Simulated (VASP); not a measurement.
# Ti (P6/mmm) in VASP: elastic constants with PBEsol

Aim: the elastic constants of Ti with PBEsol.

Program: VASP 6.6.1. These are calculated values, not measurements. Logs are shortened: lines on timing, memory, paths and dates and some standing lists are left out, and cuts for length are marked.

### Step 1. The cell of the first run

It takes space group P6/mmm (No. 191, hexagonal). The conventional cell has a = 4.567 Å, b = 4.567 Å, c = 2.826 Å, α = 90.00°, β = 90.00°, γ = 120.00°. Ti (site symmetry -6m2) has 11 Ti at 2.64 to 2.99 Å within 3.5 Å. Within 3.7 Å of Ti (site symmetry 6/mmm) lie 14 Ti at 2.83 to 2.99 Å.

This isn't the form of Ti at room conditions, which is hcp.

### Step 2. Elastic constants, PBEsol

Input file INCAR:

```
PREC     = Accurate       # precision mode
ENCUT    = 550            # plane-wave cutoff, eV
EDIFF    = 1E-8           # SCF threshold, eV
ISMEAR   = -1             # smearing method
SIGMA    = 0.05           # smearing width, eV
LREAL    = False          # projectors in reciprocal space
LASPH    = True           # aspherical terms in the spheres
NELM     = 300            # most SCF steps
ALGO     = All            # electronic algorithm
ISIF     = 3              # what is computed and relaxed
LWAVE    = False          # write WAVECAR
LCHARG   = False          # write CHGCAR
GGA      = PS             # functional
IBRION   = 6              # ionic algorithm
NFREE    = 2            
POTIM    = 0.015          # step
NSW      = 1              # ionic steps
GGA_COMPAT= False        
ISEARCH  = 1            
KPAR     = 4
```

Input file KPOINTS:

```
Automatic mesh
0
Gamma
  5 5 7
```

Input file POSCAR:

```
Ti
1.0
    4.5673748306      0.0000000000      0.0000000000
   -2.2836874153      3.9554626319      0.0000000000
    0.0000000000      0.0000000000      2.8262442700
Ti
3
Direct
    0.6666666667      0.3333333333      0.5000000000
    0.3333333333      0.6666666667      0.5000000000
    0.0000000000      0.0000000000      0.0000000000
```

Potentials or basis: VASP PAW PBE potentials, release 64 (Ti_sv).

On the command line:

```console
$ cat potpaw_PBE.64/Ti_sv/POTCAR > POTCAR
$ mpirun -np 4 vasp_std > vasp.out
```

OUTCAR:

```text
PREC = Accurate
   ENCUT = 550
   EDIFF = 1E-8
   ISMEAR = -1
   LREAL = False
   LASPH = True
   NELM = 300
   ISIF = 3
   GGA = PS
   IBRION = 6
   NFREE = 2
   POTIM = 0.015
   NSW = 1

 ion  position               nearest neighbor table
   1  0.667  0.333  0.500-   2 2.64   2 2.64   2 2.64
   2  0.333  0.667  0.500-   1 2.64   1 2.64   1 2.64
   3  0.000  0.000  0.000-

  LATTYP: Found a hexagonal cell.
 ALAT       =     4.5673748306
 C/A-ratio  =     0.6187896494

  Lattice vectors:

 A1 = (   4.5673748306,   0.0000000000,   0.0000000000)
 A2 = (  -2.2836874153,   3.9554626319,   0.0000000000)
 A3 = (   0.0000000000,   0.0000000000,   2.8262442700)

Analysis of symmetry for initial positions (statically):
=====================================================================
 Subroutine PRICEL returns:
 Original cell was already a primitive cell.

 Routine SETGRP: Setting up the symmetry group for a
 hexagonal supercell.

 Subroutine GETGRP returns: Found 24 space group operations
 (whereof 24 operations were pure point group operations)
 out of a pool of 24 trial point group operations.

The static configuration has the point symmetry D_6h.

Analysis of symmetry for dynamics (positions and initial velocities):
=====================================================================
 Subroutine PRICEL returns:
 Original cell was already a primitive cell.

 Routine SETGRP: Setting up the symmetry group for a
 hexagonal supercell.

 Subroutine GETGRP returns: Found 24 space group operations
 (whereof 24 operations were pure point group operations)
 out of a pool of 24 trial point group operations.

The dynamic configuration has the point symmetry D_6h.

 Subroutine INISYM returns: Found 24 space group operations
 (whereof 24 operations are pure point group operations),
 and found     1 'primitive' translations

----------------------------------------------------------------------------------------

                                     Primitive cell

  volume of cell :      51.0592

  direct lattice vectors                    reciprocal lattice vectors
     4.567374831  0.000000000  0.000000000     0.218944150  0.126407464  0.000000000
    -2.283687415  3.955462632  0.000000000     0.000000000  0.252814928  0.000000000
     0.000000000  0.000000000  2.826244270     0.000000000  0.000000000  0.353826458

  length of vectors
     4.567374831  4.567374831  2.826244270     0.252814928  0.252814928  0.353826458

  position of ions in fractional coordinates (direct lattice)
     0.666666667  0.333333333  0.500000000
     0.333333333  0.666666667  0.500000000
     0.000000000  0.000000000  0.000000000

  ion indices of the primitive-cell ions
   primitive index   ion index
                 1           1
                 2           2
                 3           3

----------------------------------------------------------------------------------------

 KPOINTS: Automatic mesh

Automatic generation of k-mesh.
[... 79 lines left out ...]
   IMIX   =      4    mixing-type and parameters
     AMIX     =   0.40;   BMIX     =  1.00
     AMIX_MAG =   1.60;   BMIX_MAG =  1.00
  volume/ion in A,a.u.               =      17.02       114.85
  Fermi-wavevector in a.u.,A,eV,Ry     =   1.457084  2.753489 28.886426  2.123092
  Thomas-Fermi vector in A             =   2.573926
   LORBIT       =      0    0 simple, 1 ext, 2 COOP (PROOUT), +10 PAW based schemes
   GGA     = PS    functional components
   LHFCALC =     F    Hartree Fock is set to
   AEXX    =    0.0000 exact exchange contribution
   IVDW    =     0    specifies the selected vdW correction
   LEPSILON=     F    determine dielectric tensor
   LRPA    =     F    only Hartree local field effects (RPA)
 finite differences with symmetry
 non-spin polarized calculation
  energy-cutoff  :      550.00
  volume of cell :       51.06
 maximum number of plane-waves:      1529
 NGX is ok and might be reduce to    36
   NGX = 17   NGY = 17   NGZ = 11

--------------------------------------- Ionic step        1  -------------------------------------------

 number of electron      35.9999989 magnetization

 Free energy of the ion-electron system (eV)
  ---------------------------------------------------
  ext. energy  EPLUGINS =         0.00000000
  ---------------------------------------------------
  free energy    TOTEN  =       -25.03748678 eV

  energy without entropy =      -25.00818469  energy(sigma->0) =      -25.02283574

------------------------ aborting loop because EDIFF is reached ----------------------------------------

  FORCE on cell =-STRESS in cart. coord.  units (eV):
  Direction    XX          YY          ZZ          XY          YZ          ZX
  --------------------------------------------------------------------------------------
  -------------------------------------------------------------------------------------
  Total       -1.2952790     -1.2952790     -1.0942137      0.0000000     -0.0000000      0.0000000
  in kB      -40.6443570    -40.6443570    -34.3351625      0.0000000     -0.0000000      0.0000000
  external PRESSURE =     -38.5412922 kB  Pullay stress =       0.0000000 kB
[... 92 lines left out ...]
  FREE ENERGIE OF THE ION-ELECTRON SYSTEM (eV)
  ---------------------------------------------------
  free  energy   TOTEN  =       -25.0506947397 eV

  energy  without entropy=      -25.0224141106  energy(sigma->0) =      -25.03655443

[... ionic steps 4 to 18 ...]

--------------------------------------- Ionic step       19  -------------------------------------------

 number of electron      35.9999990 magnetization

------------------------ aborting loop because EDIFF is reached ----------------------------------------
[... 69 lines left out ...]
--------------------------------------- Ionic step       21  -------------------------------------------

 number of electron      35.9999991 magnetization

 Free energy of the ion-electron system (eV)
  ---------------------------------------------------
  ext. energy  EPLUGINS =         0.00000000
  ---------------------------------------------------
  free energy    TOTEN  =       -25.03685869 eV

  energy without entropy =      -25.00753733  energy(sigma->0) =      -25.02219801

 E-fermi :   8.2800     XC(G=0): -11.7320

 val. band max:        8.2798564460   @ k =   0.0000   0.0000   0.0000
 cond. band min:       8.3108829960   @ k =   0.4000   0.2000   0.1429
 fundamental gap:      0.0310265500
 Fermi energy:         8.2799998952

 k-point     1 :       0.0000    0.0000    0.0000
  band No.  band energies     occupation
      1     -48.3344      2.00000
      2     -48.0710      2.00000
      3     -47.9011      2.00000
      4     -24.7536      2.00000
      5     -24.7536      2.00000
      6     -24.6459      2.00000
[... 519 lines left out ...]
  FREE ENERGIE OF THE ION-ELECTRON SYSTEM (eV)
  ---------------------------------------------------
  free  energy   TOTEN  =       -25.0368586941 eV

  energy  without entropy=      -25.0075371227  energy(sigma->0) =      -25.02219791

 INTERNAL STRAIN TENSORS FROM STRAINED CELLS
 ============================================

 INTERNAL STRAIN TENSOR FOR ION    1 for displacements in x,y,z  (eV/Angst):
          X           Y           Z          XY          YZ          ZX
  --------------------------------------------------------------------------------
  x    -0.00000     0.00000    -0.00000    -0.24347    -0.00000    -0.00000
  y    -0.22331     0.24760    -0.00000    -0.00049    -0.00003    -0.00035
  z    -0.00000    -0.00000     0.00000     0.00000     0.00034    -0.00000

 INTERNAL STRAIN TENSORS FROM DISPLACED ATOMS
 ============================================

 INTERNAL STRAIN TENSOR FOR ION    1 for displacements in x,y,z  (eV/Angst):
          X           Y           Z          XY          YZ          ZX
  --------------------------------------------------------------------------------
  x     0.00000     0.00000     0.00000    -0.26192     0.00000     0.00000
  y    -0.26192     0.26192     0.00000     0.00000     0.00000     0.00000
  z     0.00000     0.00000     0.00000     0.00000     0.00000     0.00000

 INTERNAL STRAIN TENSOR FOR ION    3 for displacements in x,y,z  (eV/Angst):
          X           Y           Z          XY          YZ          ZX
  --------------------------------------------------------------------------------
  x     0.00000     0.00000     0.00000     0.00000     0.00000     0.00000
  y     0.00000     0.00000     0.00000     0.00000     0.00000     0.00000
  z     0.00000     0.00000     0.00000     0.00000     0.00000     0.00000

 Eigenvectors and eigenvalues of the dynamical matrix
 ----------------------------------------------------

   1 f  =    6.544464 THz    41.120080 2PiTHz  218.299820 cm-1    27.065716 meV
             X         Y         Z           dx          dy          dz
      2.283687  1.318488  1.413122    -0.000000    0.000000   -0.408096
     -0.000000  2.636975  1.413122    -0.000000    0.000000   -0.408096
      0.000000  0.000000  0.000000     0.000000   -0.000000    0.816649
[... 43 lines left out ...]
   9 f/i=    0.002457 THz     0.015436 2PiTHz    0.081948 cm-1     0.010160 meV
             X         Y         Z           dx          dy          dz
      2.283687  1.318488  1.413122     0.569433    0.096797   -0.000000
     -0.000000  2.636975  1.413122     0.569433    0.096797   -0.000000
      0.000000  0.000000  0.000000     0.568690    0.096671   -0.000000

--------------------------------------------------------------------------------------------------------

 ELASTIC MODULI CONTR FROM IONIC RELAXATION (kBar)
 Direction    XX          YY          ZZ          XY          YZ          ZX
 --------------------------------------------------------------------------------
 XX          -0.7524      0.7524      0.0000      0.0000      0.0000      0.0000
 YY           0.7524     -0.7524      0.0000     -0.0000      0.0000      0.0000
 ZZ           0.0000      0.0000      0.0000      0.0000      0.0000      0.0000
 XY           0.0000     -0.0000      0.0000     -0.7524      0.0000      0.0000
 YZ           0.0000      0.0000      0.0000      0.0000      0.0000      0.0000
 ZX           0.0000      0.0000      0.0000      0.0000      0.0000      0.0000
 --------------------------------------------------------------------------------

 TOTAL ELASTIC MODULI (kBar)
 Direction    XX          YY          ZZ          XY          YZ          ZX
 --------------------------------------------------------------------------------
 XX        1713.1019    904.9435    522.8981      0.0000      0.0000      0.0000
 YY         904.9435   1713.1019    522.8981     -0.0000     -0.0000     -0.0000
 ZZ         522.8981    522.8981   2381.1490     -0.0000     -0.0000      0.0000
 XY           0.0000     -0.0000     -0.0000    404.0792      0.0000      0.0000
 YZ           0.0000      0.0000     -0.0000      0.0000    519.4583      0.0000
 ZX           0.0000     -0.0000      0.0000      0.0000      0.0000    519.4583
 --------------------------------------------------------------------------------
```

It took 6.8 min on 4 MPI ranks of Intel Xeon 6975P-C (Granite Rapids), shared host; peak memory 0.34 GiB.

What came out:

- Voigt bulk modulus: 104 GPa
- Highest phonon frequency at Γ: 218 cm⁻¹

Phonon frequencies in cm⁻¹ (negative: imaginary):
| q point | frequencies |
| --- | --- |
| (0.000, 0.000, 0.000) | 0 0 0 133 133 133 180 180 218 |

Elastic tensor in Voigt notation (GPa, in the Cartesian axes of the cell as first typed):
```
167  86  49   0   0   0
 86 167  49   0   0   0
 49  49 235   0   0   0
  0   0   0  52   0   0
  0   0   0   0  52   0
  0   0   0   0   0  40
```

Clamped-ion elastic tensor (GPa):
```
167  86  49   0   0   0
 86 167  49   0   0   0
 49  49 235   0   0   0
  0   0   0  52   0   0
  0   0   0   0  52   0
  0   0   0   0   0  40
```

Pressure term: the pressures along x, y and z are −4.1, −4.1 and −3.4 GPa, from OUTCAR's first "in kB" line. By the convention of its IBRION = 6 tables, VASP leaves the pressure out of the nine constants of the upper-left block (C11, C12, …, C33). The slopes of stress against strain, which give the moduli and decide stability, include it. So each of those nine had the mean of the pressures along its two axes added, and the others, such as C44, are unchanged. For a stress that isn't hydrostatic this is approximate, and the constants may still be off by about 0.63 GPa. That makes C11 167 GPa in place of 171, and the Voigt bulk modulus 104 GPa in place of 108. The table in the OUTCAR excerpt is as VASP printed it.

Caveat: the cell is under stress, which shifts elastic constants; the PAW data sets were made with another functional, which shifts forces and pressure a little.
